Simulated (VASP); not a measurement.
# Ti3H in VASP: single point with PBE

Aim: the single point of Ti3H with PBE.

Program: VASP 6.6.1. These are calculated values, not measurements. Logs are shortened: lines on timing, memory, paths and dates and some standing lists are left out, and cuts for length are marked.

## 1. The cell of the first run

The cell holds a slab with vacuum, 4 atoms: a = 2.908 Å, b = 2.908 Å, c = 19.306 Å, α = 90.00°, β = 90.00°, γ = 90.00°.

## 2. Single point, PBE

INCAR reads:

```
PREC = Accurate ; ENCUT = 400
EDIFF = 1E-6 ; ISMEAR = 0
SIGMA = 0.1 ; LREAL = F
LASPH = T ; NELM = 120
ALGO = Normal ; ISIF = 2
LWAVE = F ; LCHARG = F
LDIPOL = T ; IDIPOL = 3
DIPOL = 0.5 0.5 0.346 ; GGA = PE
NBANDS = 26 ; GGA_COMPAT = F
NELMDL = -8
```

KPOINTS reads:

```
regular mesh
0
Gamma
  9 9 1
```

POSCAR reads:

```
Ti3H
1.0
    2.9075446922      0.0000000000      0.0000000000
    0.0000000000      2.9075446922      0.0000000000
    0.0000000000      0.0000000000     19.3059825228
Ti H
3 1
Direct
    0.5000000000      0.5000000000      0.2071896623
    0.0000000000      0.0000000000      0.3057583538
    0.5000000000      0.5000000000      0.4043297208
    0.5000000000      1.0000000000      0.4681804889
```

Potentials or basis: VASP PAW PBE potentials, release 64 (Ti_sv, H).

Launch:

```console
$ cat potpaw_PBE.64/Ti_sv/POTCAR potpaw_PBE.64/H/POTCAR > POTCAR
$ mpirun -np 1 vasp_std > vasp.out
```

OUTCAR:

```text
PREC = Accurate
   ENCUT = 400
   EDIFF = 1E-6
   ISMEAR = 0
   LREAL = F
   LASPH = T
   NELM = 120
   ISIF = 2
   GGA = PE
   NELMDL = -8

 ion  position               nearest neighbor table
   1  0.500  0.500  0.207-   2 2.80   2 2.80   2 2.80   2 2.80
   2  0.000  0.000  0.306-   1 2.80   1 2.80   1 2.80   1 2.80   3 2.80   3 2.80   3 2.80   3 2.80

   3  0.500  0.500  0.404-   2 2.80   2 2.80   2 2.80   2 2.80
   4  0.500  0.000  0.468-

  LATTYP: Found a simple tetragonal cell.
 ALAT       =     2.9075446922
 C/A-ratio  =     6.6399607114

  Lattice vectors:

 A1 = (   2.9075446922,   0.0000000000,   0.0000000000)
 A2 = (   0.0000000000,   2.9075446922,   0.0000000000)
 A3 = (   0.0000000000,   0.0000000000,  19.3059825228)

Analysis of symmetry for initial positions (statically):
=====================================================================
 Subroutine PRICEL returns:
 Original cell was already a primitive cell.

 Routine SETGRP: Setting up the symmetry group for a
 simple tetragonal supercell.

 Subroutine GETGRP returns: Found  4 space group operations
 (whereof  4 operations were pure point group operations)
 out of a pool of 16 trial point group operations.

The static configuration has the point symmetry C_2v.

Analysis of symmetry for dynamics (positions and initial velocities):
=====================================================================
 Subroutine PRICEL returns:
 Original cell was already a primitive cell.

 Routine SETGRP: Setting up the symmetry group for a
 simple tetragonal supercell.

 Subroutine GETGRP returns: Found  4 space group operations
 (whereof  4 operations were pure point group operations)
 out of a pool of 16 trial point group operations.

The dynamic configuration has the point symmetry C_2v.

 Subroutine INISYM returns: Found  4 space group operations
 (whereof  4 operations are pure point group operations),
 and found     1 'primitive' translations

----------------------------------------------------------------------------------------

                                     Primitive cell

  volume of cell :     163.2092

  direct lattice vectors                    reciprocal lattice vectors
     2.907544692  0.000000000  0.000000000     0.343932804  0.000000000  0.000000000
     0.000000000  2.907544692  0.000000000     0.000000000  0.343932804  0.000000000
     0.000000000  0.000000000 19.305982523     0.000000000  0.000000000  0.051797416

  length of vectors
     2.907544692  2.907544692 19.305982523     0.343932804  0.343932804  0.051797416

  position of ions in fractional coordinates (direct lattice)
     0.500000000  0.500000000  0.207189662
     0.000000000  0.000000000  0.305758354
     0.500000000  0.500000000  0.404329721
     0.500000000  0.000000000  0.468180489

  ion indices of the primitive-cell ions
   primitive index   ion index
                 1           1
                 2           2
                 3           3
                 4           4

----------------------------------------------------------------------------------------

 KPOINTS: regular mesh

Automatic generation of k-mesh.
 Grid dimensions read from file:
 generate k-points for:    9    9    1

 Generating k-lattice:

  Cartesian coordinates                     Fractional coordinates (reciprocal lattice)
     0.038214756  0.000000000  0.000000000     0.111111111  0.000000000  0.000000000
     0.000000000  0.038214756  0.000000000     0.000000000  0.111111111  0.000000000
     0.000000000  0.000000000  0.051797416     0.000000000  0.000000000  1.000000000

  Length of vectors
     0.038214756  0.038214756  0.051797416

  Shift w.r.t. Gamma in fractional coordinates (k-lattice)
     0.000000000  0.000000000  0.000000000

 Subroutine IBZKPT returns following result:
 ===========================================

 Found     25 irreducible k-points:

 Following reciprocal coordinates:
            Coordinates               Weight
  0.000000  0.000000  0.000000      1.000000
  0.111111  0.000000  0.000000      2.000000
  0.000000  0.111111  0.000000      2.000000
  0.222222  0.000000  0.000000      2.000000
  0.000000  0.222222  0.000000      2.000000
  0.333333  0.000000  0.000000      2.000000
[... 16 lines left out ...]
  0.444444  0.333333  0.000000      4.000000
 -0.333333  0.444444  0.000000      4.000000
   k-points           NKPTS =     25   k-points in BZ     NKDIM =     25   number of bands    NBANDS=     26
   number of dos      NEDOS =    301   number of ions     NIONS =      4
   total plane-waves  NPLWV =  50400
   dimension x,y,z NGX =    20 NGY =   20 NGZ =  126
   dimension x,y,z NGXF=    40 NGYF=   40 NGZF=  252
   ions per type =               3   1
   NGX,Y,Z   is equivalent  to a cutoff of  11.44, 11.44, 10.85 a.u.
   NGXF,Y,Z  is equivalent  to a cutoff of  22.87, 22.87, 21.70 a.u.
 SYSTEM =  unknown system
   PREC   = accura    normal or accurate (medium, high low for compatibility)
   ISTART =      0    job   : 0-new  1-cont  2-samecut
   ICHARG =      2    charge: 1-file 2-atom 10-const
   ISPIN  =      1    spin polarized calculation?
   LNONCOLLINEAR =      F non collinear calculations
   LSORBIT =      F    spin-orbit coupling
   LASPH  =      T    aspherical Exc in radial PAW
   ENCUT  =  400.0 eV  29.40 Ry    5.42 a.u.   4.74  4.74 31.48*2*pi/ulx,y,z
   NELM   =    120;   NELMIN=  2; NELMDL= -8     # of ELM steps
   EDIFF  = 0.1E-05   stopping-criterion for ELM
   LREAL  =      F    real-space projection
   EDIFFG = 0.1E-04   stopping-criterion for IOM
   NSW    =      0    number of steps for IOM
   IBRION =     -1    ionic relax: 0-MD 1-quasi-New 2-CG
   NFREE  =      0    steps in history (QN), initial steepest desc. (CG)
   ISIF   =      2    stress and relaxation
   ISYM   =      2    0-nonsym 1-usesym 2-fastsym
   POTIM  = 0.5000    time-step for ionic-motion
   TEBEG  =    0.0;   TEEND  =   0.0 temperature during run
   PSTRESS=    0.0 pullay stress
   NELECT =      37.0000    total number of electrons
   NUPDOWN=      -1.0000    fix difference up-down
   EMIN   =  10.00;   EMAX   =-10.00  energy-range for DOS
   EFERMI =   0.00;   METHOD = LEGACY
   ISMEAR =     0;   SIGMA  =   0.10  broadening in eV -4-tet -1-fermi 0-gaus
   EFERMI_NEDOS =   21; number of points for ismear=-14 and -15
   IALGO  =     38    algorithm
   IMIX   =      4    mixing-type and parameters
     AMIX     =   0.40;   BMIX     =  1.00
     AMIX_MAG =   1.60;   BMIX_MAG =  1.00
  volume/ion in A,a.u.               =      40.80       275.35
  Fermi-wavevector in a.u.,A,eV,Ry     =   0.998222  1.886366 13.557489  0.996447
  Thomas-Fermi vector in A             =   2.130431
   LORBIT       =      0    0 simple, 1 ext, 2 COOP (PROOUT), +10 PAW based schemes
   GGA     = PE    functional components
   LHFCALC =     F    Hartree Fock is set to
   AEXX    =    0.0000 exact exchange contribution
   IVDW    =     0    specifies the selected vdW correction
   LEPSILON=     F    determine dielectric tensor
   LRPA    =     F    only Hartree local field effects (RPA)
 non-spin polarized calculation
 Gauss-broadening in eV      SIGMA  =   0.10
  energy-cutoff  :      400.00
  volume of cell :      163.21
 maximum number of plane-waves:      2987
   NGX =  9   NGY =  9   NGZ = 63

 dipolmoment           0.000000      0.000000     -0.146008 electrons x Angstroem

 number of electron      37.0000022 magnetization

 dipolmoment           0.000000      0.000000      0.068338 electrons x Angstroem

 Free energy of the ion-electron system (eV)
  ---------------------------------------------------
  ext. energy  EPLUGINS =         0.00000000
  ---------------------------------------------------
  free energy    TOTEN  =       -25.40804813 eV

  energy without entropy =      -25.37165055  energy(sigma->0) =      -25.38984934

 E-fermi :  -0.2739     XC(G=0):  -4.7984

 val. band max:       -0.2805368485   @ k =   0.3333   0.0000   0.0000
 cond. band min:      -0.2644471210   @ k =   0.4444   0.0000   0.0000
 fundamental gap:      0.0160897275
 Fermi energy:        -0.2739494808

 k-point     1 :       0.0000    0.0000    0.0000
  band No.  band energies     occupation
      1     -57.1008      2.00000
      2     -57.0688      2.00000
      3     -56.6341      2.00000
      4     -33.5434      2.00000
      5     -33.4050      2.00000
      6     -33.1673      2.00000
[... 18 lines left out ...]
     25       2.1385      0.00000
     26       2.2069      0.00000

 k-point     2 :       0.1111    0.0000    0.0000
  band No.  band energies     occupation
      1     -57.0945      2.00000
      2     -57.0634      2.00000
      3     -56.6311      2.00000
      4     -33.5341      2.00000
      5     -33.4124      2.00000
      6     -33.2066      2.00000
[... 18 lines left out ...]
     25       1.6755      0.00000
     26       2.1879      0.00000

 k-point     3 :       0.0000    0.1111    0.0000
  band No.  band energies     occupation
      1     -57.0944      2.00000
      2     -57.0633      2.00000
      3     -56.6311      2.00000
      4     -33.5336      2.00000
      5     -33.4113      2.00000
      6     -33.2075      2.00000
[... 18 lines left out ...]
     25       1.5869      0.00000
     26       2.1987      0.00000

 k-point     4 :       0.2222    0.0000    0.0000
  band No.  band energies     occupation
      1     -57.0789      2.00000
      2     -57.0497      2.00000
      3     -56.6236      2.00000
      4     -33.5196      2.00000
      5     -33.4329      2.00000
      6     -33.3132      2.00000
[... 18 lines left out ...]
     25       1.5327      0.00000
     26       1.9935      0.00000
[... 496 lines left out ...]
      1     -57.0297      2.00000
      2     -57.0014      2.00000
      3     -56.5880      2.00000
      4     -33.4710      2.00000
      5     -33.4392      2.00000
      6     -33.3988      2.00000
[... 18 lines left out ...]
     25       1.9842      0.00000
     26       2.6565      0.00000

 k-point    23 :       0.4444    0.3333    0.0000
  band No.  band energies     occupation
      1     -57.0203      2.00000
      2     -56.9919      2.00000
      3     -56.5798      2.00000
      4     -33.4948      2.00000
      5     -33.4831      2.00000
      6     -33.4364      2.00000
[... 18 lines left out ...]
     25       2.2643      0.00000
     26       2.8482      0.00000

 k-point    24 :      -0.3333    0.4444    0.0000
  band No.  band energies     occupation
      1     -57.0202      2.00000
      2     -56.9917      2.00000
      3     -56.5799      2.00000
      4     -33.5056      2.00000
      5     -33.4716      2.00000
      6     -33.4504      2.00000
[... 18 lines left out ...]
     25       2.3514      0.00000
     26       2.7486      0.00000

 [... further k-points ...]

------------------------ aborting loop because EDIFF is reached ----------------------------------------

 vacuum level on the upper side and lower side of the slab       (xc-potential included)         0.490        -0.968

  FORCE on cell =-STRESS in cart. coord.  units (eV):
  Direction    XX          YY          ZZ          XY          YZ          ZX
  --------------------------------------------------------------------------------------
  -------------------------------------------------------------------------------------
  Total       -1.3446898     -1.2192513      1.1607840      0.0000000      0.0000000      0.0000000
  in kB      -13.2004268    -11.9690337     11.3950777      0.0000000      0.0000000      0.0000000
  external PRESSURE =      -4.5914609 kB  Pullay stress =       0.0000000 kB

 VOLUME and BASIS-vectors are now :
 -----------------------------------------------------------------------------
  energy-cutoff  :      400.00
  volume of cell :      163.21
      direct lattice vectors                 reciprocal lattice vectors
     2.907544692  0.000000000  0.000000000     0.343932804  0.000000000  0.000000000
     0.000000000  2.907544692  0.000000000     0.000000000  0.343932804  0.000000000
     0.000000000  0.000000000 19.305982523     0.000000000  0.000000000  0.051797416

 POSITION                                       TOTAL-FORCE (eV/Angst)
 -----------------------------------------------------------------------------------
      1.45377      1.45377      4.00000         0.000000      0.000000     -0.000180
      0.00000      0.00000      5.90297         0.000000      0.000000     -0.799184
      1.45377      1.45377      7.80598         0.000000      0.000000      0.806080
      1.45377      0.00000      9.03868         0.000000      0.000000     -0.006717
 -----------------------------------------------------------------------------------
    total drift:                                0.000000      0.000000     -0.000077

  FREE ENERGIE OF THE ION-ELECTRON SYSTEM (eV)
  ---------------------------------------------------
  free  energy   TOTEN  =       -25.4080481316 eV

  energy  without entropy=      -25.3716505475  energy(sigma->0) =      -25.38984934

 vacuum level on the upper side and lower side of the slab         4.747         3.215
```

Wall time 3.5 min (1 thread of Intel Xeon (Emerald Rapids), shared host); peak memory 0.24 GiB.

Results:

- Free energy: -25.4080 eV
- Largest force: 0.806 eV/Å
- Band gap on the k mesh: zero (an odd number of electrons rules out a gap without spin polarisation)

Forces in eV/Å, atoms in the order of the input:
```
Ti   0.000  0.000  0.000
Ti   0.000  0.000 -0.799
Ti   0.000  0.000  0.806
H    0.000  0.000 -0.007
```

Levels at points of the mesh, in eV from the Fermi level:
```tsv
k point	band 14	band 15	band 16	band 17	band 18	band 19	band 20	band 21	band 22	band 23
(0.00, 0.00, 0.00)	-4.54	-2.86	-1.82	-1.33	-0.50	-0.01	0.74	1.06	1.08	1.89
```
